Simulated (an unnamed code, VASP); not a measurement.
Given: the input of a run of the unnamed code on ZnSe.

Contents of input.yaml:

```yaml
crystal:
  lattice:
    - [0.0, 2.7955007105, 2.7955007105]
    - [2.7955007105, 0.0, 2.7955007105]
    - [2.7955007105, 2.7955007105, 0.0]
  atoms:
    - { symbol: Se, position: [0.75, 0.75, 0.75] }
    - { symbol: Zn, position: [0.0, 0.0, 0.0] }
hamiltonian:
  xc: pbe0
  pseudopotentials: { kind: paw }
kpoints:
  mp_grid: { grid: [4, 4, 4] }
scf:
  occupations: { method: fermi_dirac, width: 0.05 }
output:
  forces: true
  stress: true
  eigenvalues: true
```

Potentials or basis: unnamed-code PAW.

Command:

```console
$ dft run input.yaml --threads 2 --pin off --max-ram 5632MiB --backend cpu --events-out ev --progress --plain --runs-dir out
```

Task: Translate it to VASP 6.6.1. Potentials there: VASP PAW PBE potentials, release 64 (Se, Zn).

Result: As run (the cutoff follows the program's own potentials):

POSCAR

```
ZnSe
1.0
    0.0000000000      2.7955007105      2.7955007105
    2.7955007105      0.0000000000      2.7955007105
    2.7955007105      2.7955007105      0.0000000000
Se Zn
1 1
Direct
    0.7500000000      0.7500000000      0.7500000000
    0.0000000000      0.0000000000      0.0000000000
```

INCAR.step1

```
  ALGO = Normal
  EDIFF = 1E-5
  ENCUT = 520
  GGA = PE
  ISIF = 2
  ISMEAR = -1
  LASPH = True
  LCHARG = False
  LREAL = False
  LWAVE = True
  NBANDS = 16
  NELM = 100
  PREC = Accurate
  SIGMA = 0.05
```

INCAR.step2

```
  AEXX = 0.25
  ALGO = Normal
  EDIFF = 1E-7
  ENCUT = 520
  GGA = PE
  ISIF = 2
  ISMEAR = -1
  ISTART = 1
  LASPH = True
  LCHARG = False
  LHFCALC = True
  LREAL = False
  LWAVE = False
  NBANDS = 16
  NELM = 100
  PREC = Accurate
  PRECFOCK = Normal
  SIGMA = 0.05
```

The input KPOINTS:

```
k-points
0
Gamma
  4 4 4
```

Potentials or basis: VASP PAW PBE potentials, release 64 (Se, Zn).

Run with:

```bash
$ cat potpaw_PBE.64/Se/POTCAR potpaw_PBE.64/Zn/POTCAR > POTCAR
$ cp INCAR.step1 INCAR
$ mpirun -np 1 vasp_std > vasp.out
$ cp INCAR.step2 INCAR
$ mpirun -np 1 vasp_std > vasp.out
```

Both were run:

|  | VASP | unnamed code | unnamed code less VASP |
| --- | --- | --- | --- |
| gap on the k mesh at the Fermi level (eV) | 3.33 | 3.29 | -0.038 |
| least direct gap on the mesh (eV) | 3.33 | 3.29 | -0.038 |
| pressure (GPa) | 4.2 | 4.3 | +0.06 |

The functional is the same, so the differences come from potentials, cutoffs and numerics. VASP's potentials hold 18 valence electrons a cell and the unnamed code's 28, so a difference there can come from the potentials and not from the codes.

The k mesh is coarse, so the values compare programs but aren't converged.

Cost of the runs:

|  | unnamed code | VASP |
| --- | --- | --- |
| wall time | 46 s | not given |
| run on | 2 threads | 1 core |
| processor | Intel Xeon at 2.5 GHz (Skylake/Cascade Lake) | Intel Xeon Platinum 8488C (Sapphire Rapids) |
| launch command | `dft run input.yaml --threads 2 --pin off --max-ram 5632MiB --backend cpu --events-out ev --progress --plain --runs-dir out` | `mpirun -np 1 vasp_std > vasp.out` |

Each time is that of a single run on a host shared with other jobs, which can slow it. A run may also have computed things that aren't shown. The unnamed code was a development build.
